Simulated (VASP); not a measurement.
Input of a VASP 6.6.1 run:

Contents of INCAR:

```
SYSTEM = LuGe3O
PREC     = Accurate       ! precision mode
ENCUT    = 1340           ! plane-wave cutoff, eV
EDIFF    = 1E-7           ! SCF threshold, eV
ISMEAR   = 0              ! smearing method
SIGMA    = 0.1            ! smearing width, eV
LREAL    = .False.        ! projectors in reciprocal space
LASPH    = .True.         ! aspherical terms in the spheres
NELM     = 120            ! most SCF steps
ALGO     = Normal         ! electronic algorithm
ISIF     = 3              ! what is computed and relaxed
LWAVE    = .False.        ! write WAVECAR
LCHARG   = .False.        ! write CHGCAR
GGA      = PE             ! functional
IBRION   = 2              ! ionic algorithm
NSW      = 90             ! ionic steps
EDIFFG   = -0.04          ! ionic threshold
GGA_COMPAT= .False.      
NELMIN   = 4
```

Contents of KPOINTS:

```
regular mesh
0
Gamma
  4 4 4
  0 0 0
```

File POSCAR:

```
LuGe3O
1.0
    3.8139084400      0.0000000000      0.0000000000
    0.0000000000      3.8139084400      0.0000000000
    0.0000000000      0.0000000000      6.5307976800
Lu Ge O
1 3 1
Direct
    0.0000000000      0.0000000000      0.0000000000
    0.5000000000      0.5000000000      0.3206239200
    0.5000000000      0.5000000000      0.6793760800
    0.0000000000      0.0000000000      0.5000000000
    0.5000000000      0.5000000000      0.0000000000
```

Potentials or basis: VASP PAW PBE potentials, release 64 (Lu, Ge_d, O_h).

Command:

```console
$ cat potpaw_PBE.64/Lu/POTCAR potpaw_PBE.64/Ge_d/POTCAR potpaw_PBE.64/O_h/POTCAR > POTCAR
$ mpirun -np 1 vasp_std > vasp.out
```

Question: Estimate the relaxed cell.

Answer: a = 3.143 Å, b = 3.143 Å, c = 9.514 Å, α = 90.00°, β = 90.00°, γ = 90.00°.

Question: Estimate the band gap on the k mesh.

Answer: Zero (an odd number of electrons rules out a gap without spin polarisation).

Question: Predict the relaxed volume.

Answer: 18.80 Å³/atom.

Question: Estimate the space group after relaxing (to 0.1 Å).

Answer: P4/mmm (No. 123).

Forces in eV/Å, atoms in the order of the input:
```
Lu   0.000  0.000  0.000
Ge   0.000  0.000 -0.005
Ge   0.000  0.000  0.005
Ge   0.000  0.000  0.000
O    0.000  0.000  0.000
```

Caveat: the k points lie up to 0.50 Å⁻¹ apart in the final cell, too coarse for converged energies and pressures of a metal; a cell axis changed by over 15 % at a fixed basis, so the end point is rough; spin-orbit coupling is left out, which moves the levels of the heavy elements; an odd number of electrons without spin polarisation forces a metal; a magnetic or distorted state may lie lower.

Time and hardware: the PBE cell relaxation behind this (5 atoms in its input) took 2.1 h on one MPI rank of Intel Xeon Platinum 8488C (Sapphire Rapids). The host was shared with other jobs, which can slow a run.
